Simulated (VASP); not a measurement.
# N in VASP: single point with PBEsol

Aim: the single point of N with PBEsol.

All numbers are computed with VASP 6.6.1; they aren't measurements. Logs are shortened: lines on timing, memory, paths and dates and some standing lists are left out, and cuts for length are marked.

## 1. The cell of the first run

The cell holds a molecule in a box, 1 atom: a = 15.000 Å, b = 15.500 Å, c = 16.000 Å, α = 90.00°, β = 90.00°, γ = 90.00°.

## 2. Single point, PBEsol, collinear spin, ferromagnetic start

The input, INCAR:

```
SYSTEM = N
PREC     = Accurate       ! precision mode
ENCUT    = 520            ! plane-wave cutoff, eV
EDIFF    = 1E-6           ! SCF threshold, eV
ISMEAR   = 0              ! smearing method
SIGMA    = 0.005          ! smearing width, eV
LREAL    = .FALSE.        ! projectors in reciprocal space
LASPH    = .TRUE.         ! aspherical terms in the spheres
NELM     = 150            ! most SCF steps
ALGO     = Normal         ! electronic algorithm
ISIF     = 2              ! what is computed and relaxed
LWAVE    = .FALSE.        ! write WAVECAR
LCHARG   = .FALSE.        ! write CHGCAR
ISPIN    = 2              ! spin polarisation
MAGMOM   = 3              ! initial moments
LORBIT   = 11             ! projections on sites
GGA      = PS             ! functional
NBANDS   = 12             ! bands
ISYM     = 0
```

The input, KPOINTS:

```
regular mesh
0
G
  1 1 1
  0 0 0
```

The input, POSCAR:

```
N
1.0
   15.0000000000      0.0000000000      0.0000000000
    0.0000000000     15.5000000000      0.0000000000
    0.0000000000      0.0000000000     16.0000000000
N
1
Direct
    0.5000000000      0.5000000000      0.5000000000
```

Potentials or basis: VASP PAW PBE potentials, release 64 (N).

The run is started by

```console
$ cat potpaw_PBE.64/N/POTCAR > POTCAR
$ mpirun -np 1 vasp_gam > vasp.out
```

OUTCAR:

```text
SYSTEM = N
   PREC = Accurate
   ENCUT = 520
   EDIFF = 1E-6
   ISMEAR = 0
   LREAL = .FALSE.
   LASPH = .TRUE.
   NELM = 150
   ISIF = 2
   ISPIN = 2
   LORBIT = 11
   GGA = PS
   ISYM = 0

 ion  position               nearest neighbor table
   1  0.500  0.500  0.500-

IMPORTANT INFORMATION: All symmetrisations will be switched off!
NOSYMM: (Re-)initialisation of all symmetry stuff for point group C_1.

----------------------------------------------------------------------------------------

                                     Primitive cell

  volume of cell :    3720.0000

  direct lattice vectors                    reciprocal lattice vectors
    15.000000000  0.000000000  0.000000000     0.066666667  0.000000000  0.000000000
     0.000000000 15.500000000  0.000000000     0.000000000  0.064516129  0.000000000
     0.000000000  0.000000000 16.000000000     0.000000000  0.000000000  0.062500000

  length of vectors
    15.000000000 15.500000000 16.000000000     0.066666667  0.064516129  0.062500000

  position of ions in fractional coordinates (direct lattice)
     0.500000000  0.500000000  0.500000000

  ion indices of the primitive-cell ions
   primitive index   ion index
                 1           1

----------------------------------------------------------------------------------------

 KPOINTS: regular mesh

Automatic generation of k-mesh.
 Grid dimensions read from file:
 generate k-points for:    1    1    1

 Generating k-lattice:

  Cartesian coordinates                     Fractional coordinates (reciprocal lattice)
     0.066666667  0.000000000  0.000000000     1.000000000  0.000000000  0.000000000
     0.000000000  0.064516129  0.000000000     0.000000000  1.000000000  0.000000000
     0.000000000  0.000000000  0.062500000     0.000000000  0.000000000  1.000000000

  Length of vectors
     0.066666667  0.064516129  0.062500000

  Shift w.r.t. Gamma in fractional coordinates (k-lattice)
     0.000000000  0.000000000  0.000000000

 Subroutine IBZKPT returns following result:
 ===========================================

 Found      1 irreducible k-points:

 Following reciprocal coordinates:
            Coordinates               Weight
  0.000000  0.000000  0.000000      1.000000
   k-points           NKPTS =      1   k-points in BZ     NKDIM =      1   number of bands    NBANDS=     12
   number of dos      NEDOS =    301   number of ions     NIONS =      1
   total plane-waves  NPLWV = ******
   dimension x,y,z NGX =   112 NGY =  120 NGZ =  120
   dimension x,y,z NGXF=   224 NGYF=  240 NGZF=  240
   ions per type =               1
   NGX,Y,Z   is equivalent  to a cutoff of  12.41, 12.87, 12.47 a.u.
   NGXF,Y,Z  is equivalent  to a cutoff of  24.83, 25.74, 24.94 a.u.
 SYSTEM =  N
   PREC   = accura    normal or accurate (medium, high low for compatibility)
   ISTART =      0    job   : 0-new  1-cont  2-samecut
   ICHARG =      2    charge: 1-file 2-atom 10-const
   ISPIN  =      2    spin polarized calculation?
   LNONCOLLINEAR =      F non collinear calculations
   LSORBIT =      F    spin-orbit coupling
   LASPH  =      T    aspherical Exc in radial PAW
   ENCUT  =  520.0 eV  38.22 Ry    6.18 a.u.  27.89 28.82 29.75*2*pi/ulx,y,z
   NELM   =    150;   NELMIN=  2; NELMDL= -5     # of ELM steps
   EDIFF  = 0.1E-05   stopping-criterion for ELM
   LREAL  =      F    real-space projection
   EDIFFG = 0.1E-04   stopping-criterion for IOM
   NSW    =      0    number of steps for IOM
   IBRION =     -1    ionic relax: 0-MD 1-quasi-New 2-CG
   NFREE  =      0    steps in history (QN), initial steepest desc. (CG)
   ISIF   =      2    stress and relaxation
   ISYM   =      0    0-nonsym 1-usesym 2-fastsym
   POTIM  = 0.5000    time-step for ionic-motion
   TEBEG  =    0.0;   TEEND  =   0.0 temperature during run
   PSTRESS=    0.0 pullay stress
   NELECT =       5.0000    total number of electrons
   NUPDOWN=      -1.0000    fix difference up-down
   EMIN   =  10.00;   EMAX   =-10.00  energy-range for DOS
   EFERMI =   0.00;   METHOD = LEGACY
   ISMEAR =     0;   SIGMA  =   0.01  broadening in eV -4-tet -1-fermi 0-gaus
   EFERMI_NEDOS =   21; number of points for ismear=-14 and -15
   IALGO  =     38    algorithm
   IMIX   =      4    mixing-type and parameters
     AMIX     =   0.40;   BMIX     =  1.00
     AMIX_MAG =   1.60;   BMIX_MAG =  1.00
  volume/ion in A,a.u.               =    3720.00     25103.80
  Fermi-wavevector in a.u.,A,eV,Ry     =   0.180669  0.341415  0.444112  0.032641
  Thomas-Fermi vector in A             =   0.906350
   LORBIT       =     11    0 simple, 1 ext, 2 COOP (PROOUT), +10 PAW based schemes
   GGA     = PS    functional components
   LHFCALC =     F    Hartree Fock is set to
   AEXX    =    0.0000 exact exchange contribution
   IVDW    =     0    specifies the selected vdW correction
   LEPSILON=     F    determine dielectric tensor
   LRPA    =     F    only Hartree local field effects (RPA)
 spin polarized calculation
 Gauss-broadening in eV      SIGMA  =   0.01
  energy-cutoff  :      520.00
  volume of cell :     3720.00
 maximum number of plane-waves:     50071
 NGX is ok and might be reduce to   112

 number of electron       4.9999999 magnetization       2.9999998

 Free energy of the ion-electron system (eV)
  ---------------------------------------------------
  ext. energy  EPLUGINS =         0.00000000
  ---------------------------------------------------
  free energy    TOTEN  =        -3.18701514 eV

  energy without entropy =       -3.18701514  energy(sigma->0) =       -3.18701514

 E-fermi :  -8.1719     XC(G=0):  -0.1260

 val. band max:       -8.2308287551   @ k =   0.0000   0.0000   0.0000
 cond. band min:      -3.9771077672   @ k =   0.0000   0.0000   0.0000
 fundamental gap:      4.2537209880
 Fermi energy:        -8.1719224932

 spin component 1

 k-point     1 :       0.0000    0.0000    0.0000
  band No.  band energies     occupation
      1     -19.7085      1.00000
      2      -8.2308      1.00000
      3      -8.2308      1.00000
      4      -8.2308      1.00000
      5      -0.2518      0.00000
      6       0.2643      0.00000
      7       0.4811      0.00000
      8       0.5113      0.00000
      9       0.5450      0.00000
     10       0.5823      0.00000
     11       0.6291      0.00000
     12       1.0397      0.00000
 Fermi energy:        -8.1719224932

 spin component 2

 k-point     1 :       0.0000    0.0000    0.0000
  band No.  band energies     occupation
      1     -15.1296      1.00000
      2      -3.9771      0.00000
      3      -3.9771      0.00000
      4      -3.9771      0.00000
      5      -0.0283      0.00000
      6       0.5330      0.00000
      7       0.5819      0.00000
      8       0.6012      0.00000
      9       0.6185      0.00000
     10       0.6489      0.00000
     11       0.6592      0.00000
     12       1.1816      0.00000

------------------------ aborting loop because EDIFF is reached ----------------------------------------

  FORCE on cell =-STRESS in cart. coord.  units (eV):
  Direction    XX          YY          ZZ          XY          YZ          ZX
  --------------------------------------------------------------------------------------
  -------------------------------------------------------------------------------------
  Total       -0.0155532     -0.0158717     -0.0156110      0.0000001     -0.0000003      0.0000002
  in kB       -0.0066987     -0.0068358     -0.0067235      0.0000001     -0.0000002      0.0000001
  external PRESSURE =      -0.0067527 kB  Pullay stress =       0.0000000 kB

 VOLUME and BASIS-vectors are now :
 -----------------------------------------------------------------------------
  energy-cutoff  :      520.00
  volume of cell :     3720.00
      direct lattice vectors                 reciprocal lattice vectors
    15.000000000  0.000000000  0.000000000     0.066666667  0.000000000  0.000000000
     0.000000000 15.500000000  0.000000000     0.000000000  0.064516129  0.000000000
     0.000000000  0.000000000 16.000000000     0.000000000  0.000000000  0.062500000

 POSITION                                       TOTAL-FORCE (eV/Angst)
 -----------------------------------------------------------------------------------
      7.50000      7.75000      8.00000        -0.000000      0.000000      0.000001
 -----------------------------------------------------------------------------------
    total drift:                               -0.000000      0.000000      0.000001

  FREE ENERGIE OF THE ION-ELECTRON SYSTEM (eV)
  ---------------------------------------------------
  free  energy   TOTEN  =        -3.1870151381 eV

  energy  without entropy=       -3.1870151381  energy(sigma->0) =       -3.18701514

 total charge

# of ion       s       p       d       tot
------------------------------------------
    1        1.361   1.906   0.000   3.267

 magnetization (x)

# of ion       s       p       d       tot
------------------------------------------
    1        0.034   1.906   0.000   1.941
```

OSZICAR:

```text
N       E                     dE             d eps       ncg     rms          rms(c)
DAV:   1     0.293877337041E+02    0.29388E+02   -0.69407E+02    64   0.152E+02
DAV:   2     0.223880960551E+02   -0.69996E+01   -0.65309E+01    52   0.227E+01
[... 15 lines left out ...]
DAV:  18    -0.318698252268E+01   -0.47608E-04   -0.11067E-06    56   0.285E-03    0.304E-04
DAV:  19    -0.318700617162E+01   -0.23649E-04   -0.69156E-07    60   0.203E-03    0.134E-04
DAV:  20    -0.318700990878E+01   -0.37372E-05   -0.87038E-08    56   0.748E-04    0.854E-05
DAV:  21    -0.318701257525E+01   -0.26665E-05   -0.28842E-08    60   0.486E-04    0.468E-05
DAV:  22    -0.318701465492E+01   -0.20797E-05   -0.97249E-09    76   0.322E-04    0.244E-05
DAV:  23    -0.318701513810E+01   -0.48317E-06    0.32381E-09    60   0.742E-05
   1 F= -.31870151E+01 E0= -.31870151E+01  d E =-.220327E-62  mag=     3.0000
```

It took 7.9 min on 1 thread of Intel Xeon Platinum 8559C (Emerald Rapids), shared host; peak memory 3.3 GiB.

What came out:

```yaml
Free_energy: -3.1870 eV
Gap_between_the_frontier_levels: 4.25 eV
Net_moment: 3.00 μB per cell
Site_moments: N +1.94 μB
Valence_electrons_inside_the_program's_atomic_spheres: N 3.27
```

Levels at points of the mesh, in eV from the valence-band top:
Spin up:
| k point | band 1 | band 2 | band 3 | band 4 | band 5 | band 6 | band 7 | band 8 |
| --- | --- | --- | --- | --- | --- | --- | --- | --- |
| (0.00, 0.00, 0.00) | -11.48 | 0.00 | 0.00 | 0.00 | 7.98 | 8.50 | 8.71 | 8.74 |
Spin down:
```
           k point  band 1  band 2  band 3  band 4  band 5  band 6
(0.00, 0.00, 0.00)   -6.90    4.25    4.25    4.25    8.20    8.76
```

Caveat: the PAW data sets were made with another functional, which shifts forces and pressure a little.
